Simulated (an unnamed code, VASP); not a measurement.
**Two plane-wave programs on NaAl**

```xyz
4
Lattice="3.0313 0.0000 0.0000 0.0000 4.0689 0.0000 0.0000 0.0000 8.1469" Properties=species:S:1:pos:R:3 pbc="T T T"
Na    0.0000    0.0000    5.4661
Na    1.5156    2.0345    2.6809
Al    1.5156    2.0345    7.5774
Al    0.0000    0.0000    0.5696
```

Change from the starting cell: the structure that the rattled rock salt type (Fm-3m, No. 225) fell into.

Alike in both runs: functional PBE; k mesh 16 × 12 × 6; occupations gaussian, width 0.1 eV; no spin polarisation.

The unnamed code relaxed the structure, and its values are those at the end. VASP's run is a single point on that final structure, the one shown.

|  | VASP | unnamed code |
| --- | --- | --- |
| version | VASP 6.6.1 | unnamed code |
| potentials or method | VASP PAW PBE potentials, release 64 (Na_pv, Al) | scalar-relativistic, plane waves, PAW |
| plane-wave cutoff (eV) | 520 | 420 |
| valence electrons in the cell | 20 | 24 |

```tsv
	VASP	unnamed code	unnamed code less VASP
gap on the k mesh at the Fermi level (eV)	none	none	-
pressure (GPa)	0.0	0.0	-0.04
```

A gap of «none» marks a metal or a gap that the smearing closes. VASP's potentials hold 20 valence electrons a cell and the unnamed code's 24, so a difference there can come from the potentials and not from the codes.

Time and hardware:

- unnamed code: 87 s of wall time on 1 thread of an Intel Xeon Platinum 8488C (Sapphire Rapids), started by `dft run input.yaml --threads 1 --pin off --max-ram 2560MiB --backend cpu --events-out ev --progress --plain --runs-dir out`.

Each run was timed once on a host shared with other jobs, which can slow it. The unnamed code's time covers its whole relaxation, of 6 steps. The unnamed code was a development build. These times show the scale of the cost.
